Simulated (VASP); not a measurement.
The system is Ga4P3N.

```
Ga P N
1.0
    10.40679    0.00000    0.00000
     0.00000   10.40679    0.00000
     0.00000    0.00000   10.40679
Ga P N
32 24 8
Direct
  0.00090 0.00175 0.00058
  0.99992 0.99879 0.50053
  0.00070 0.50036 0.99930
  0.00120 0.49965 0.50080
  0.50306 0.99988 0.00215
  0.49904 0.99904 0.50039
  0.49870 0.49536 0.99800
  0.50047 0.50108 0.49909
  0.25081 0.24975 0.99906
  0.25076 0.25093 0.49894
  0.24863 0.74927 0.00071
  0.24858 0.74758 0.49937
  0.75066 0.24989 0.99951
  0.74856 0.25122 0.50110
  0.74630 0.74927 0.99975
  0.74971 0.75087 0.50219
  0.24672 0.00003 0.25186
  0.24981 0.99919 0.75106
  0.25283 0.49951 0.25076
  0.24973 0.50367 0.75185
  0.75180 0.00116 0.25111
  0.74879 0.00308 0.75146
  0.74984 0.50125 0.25007
  0.74821 0.49883 0.75329
  0.00080 0.24861 0.24743
  0.00097 0.24976 0.74860
  0.00314 0.74766 0.24750
  0.00073 0.75113 0.75035
  0.49871 0.24768 0.25022
  0.49822 0.25019 0.74852
  0.49806 0.74874 0.24862
  0.50096 0.75108 0.74885
  0.12716 0.12450 0.12660
  0.12501 0.62521 0.12412
  0.12398 0.62232 0.62385
  0.62528 0.12262 0.12639
  0.62399 0.12523 0.62436
  0.62748 0.62441 0.12307
  0.62739 0.62387 0.62689
  0.37382 0.37710 0.12268
  0.37330 0.37380 0.62356
  0.37289 0.87433 0.12419
  0.87833 0.37331 0.12828
  0.87718 0.87513 0.12638
  0.87520 0.87261 0.62573
  0.37502 0.12455 0.37439
  0.37493 0.62550 0.37663
  0.37483 0.62796 0.87506
  0.87737 0.12683 0.37474
  0.87664 0.12444 0.87634
  0.87417 0.62157 0.37335
  0.87213 0.62535 0.87483
  0.12325 0.37290 0.37364
  0.12438 0.87501 0.37563
  0.62498 0.37540 0.38102
  0.62324 0.87671 0.37447
  0.12615 0.12537 0.62623
  0.37337 0.87487 0.62940
  0.87529 0.37616 0.61975
  0.37542 0.12764 0.87717
  0.12648 0.37213 0.87647
  0.12873 0.87426 0.87546
  0.62411 0.37489 0.87698
  0.62494 0.87562 0.87726
```

| Quantity | Value |
| --- | --- |
| Program | VASP 6.6.1 |
| Task | relaxation of volume and atoms at fixed shape |
| Functional | PBEsol |
| Potentials or basis | VASP PAW PBE potentials, release 64 (Ga_d, P, N) |
| Cutoff | 700 eV |
| k mesh | 1 × 1 × 1, shifted |
| Occupations | fermi-dirac, width 0.05 eV |
| Spin | no spin polarisation |

At the start: pressure 3.4 GPa; volume 17.61 Å³/atom.

Question: Where does the relaxation end?

Answer: Over 20 steps the energy falls by 169.5 meV/atom and the volume is 17.58 Å³/atom (-0.2 %); space group P1 (No. 1, to 0.1 Å) before and after.

The path:
```
step  energy change (eV)  largest force (eV/Å)  pressure (GPa)  volume (Å³)
   1              0.0000                3.4191            3.42      1127.07
   2             -6.3288                1.5492           -3.59      1189.58
   3             -6.6176                1.2167           -4.90      1205.97
   4             -9.3988                1.0535            0.20      1130.79
   5             -9.4056                1.1101            0.52      1127.02
   6            -10.3050                0.6766            0.55      1122.91
   7            -10.4385                0.7956            0.67      1120.57
   8            -10.7423                0.3338           -0.64      1132.94
   9            -10.7470                0.3044           -0.79      1134.60
  10            -10.8110                0.1683            0.41      1120.65
  11            -10.8138                0.1538            0.20      1123.01
  12            -10.8306                0.0855            0.04      1124.80
  13            -10.8312                0.0976            0.00      1125.20
  14            -10.8370                0.0722           -0.04      1125.58
  15            -10.8392                0.0898           -0.07      1125.93
  16            -10.8425                0.0361            0.07      1124.24
  17            -10.8426                0.0453            0.11      1123.86
  18            -10.8446                0.0531           -0.02      1125.19
  19            -10.8447                0.0559           -0.04      1125.42
  20            -10.8460                0.0245           -0.01      1124.98
```

Final structure:
```xyz
64
Lattice="10.4004 0.0000 0.0000 0.0000 10.4004 0.0000 0.0000 0.0000 10.4004" Properties=species:S:1:pos:R:3 pbc="T T T"
Ga    0.1778   10.2713   10.1823
Ga    0.1875    0.1992    5.4866
Ga    0.1833    4.9752   10.1733
Ga   10.2309    5.0454    5.4568
Ga    5.1120    0.0468   10.0603
Ga    5.0248   10.2788    5.4367
Ga    5.3823    5.0491   10.1540
Ga    5.1782    5.1964    5.2732
Ga    2.6134    2.5354   10.0295
Ga    2.4517    2.4161    5.4403
Ga    2.4613    7.9766   10.1947
Ga    2.7743    7.9832    5.4749
Ga    7.6759    2.7293   10.2146
Ga    7.9798    2.7309    5.4455
Ga    7.5664    7.9697   10.1551
Ga    7.8392    7.7986    5.2620
Ga    2.6188    0.0245    2.5641
Ga    2.6189    0.0667    7.8247
Ga    2.6038    5.2128    2.5959
Ga    2.4497    5.0497    7.9519
Ga    7.8198    0.0438    2.5993
Ga    7.6248   10.2604    7.9622
Ga    7.8382    5.2473    2.5308
Ga    7.8290    4.8989    7.8220
Ga   10.4003    2.5686    2.5396
Ga    0.1367    2.6504    7.7157
Ga    0.0034    7.7611    2.6211
Ga    0.1799    7.9619    7.9624
Ga    5.1775    2.5593    2.6227
Ga    5.1822    2.5606    8.0646
Ga    5.1724    7.7891    2.5229
Ga    5.1360    8.0805    7.8150
P     1.3485    1.3006    1.1422
P     1.2961    6.4891    1.1686
P     1.3090    6.5042    6.5953
P     6.4470    1.2904    1.1550
P     6.4671    1.3023    6.6202
P     6.4879    6.4993    1.1596
P     6.5027    6.5060    6.6404
P     3.9045    3.8514    1.1429
P     3.8616    3.8156    6.6383
P     3.8907    9.1493    1.1481
P     9.1143    3.8902    1.1802
P     9.0986    9.0874    1.1777
P     9.1452    9.1614    6.6238
P     3.8482    1.2579    4.0199
P     3.8850    6.5672    3.9742
P     3.8880    6.5255    9.0478
P     9.1661    1.3357    4.0235
P     9.1240    1.3044    9.0224
P     9.1189    6.4329    3.9809
P     9.1114    6.4692    9.0555
P     1.2594    3.8474    4.0091
P     1.3429    9.1563    4.0229
P     6.5660    3.9012    3.9493
P     6.4458    9.1086    3.9519
N     1.3588    1.3106    6.6815
N     3.8565    9.2181    6.6835
N     9.1570    3.8303    6.6471
N     3.8524    1.2692    8.9799
N     1.3122    3.7671    8.9689
N     1.4018    9.2037    8.9928
N     6.5107    3.8219    9.0225
N     6.3416    9.1727    9.0192
```

Caveat: the PAW data sets were made with another functional, which shifts forces and pressure a little.

Time and hardware: the PBEsol cell relaxation behind this (64 atoms in its input) took 57 min of wall time on 4 MPI ranks of Intel Xeon 6975P-C (Granite Rapids). The command was `mpirun -np 4 vasp_std > vasp.out`. The host was shared with other jobs, which can slow a run.
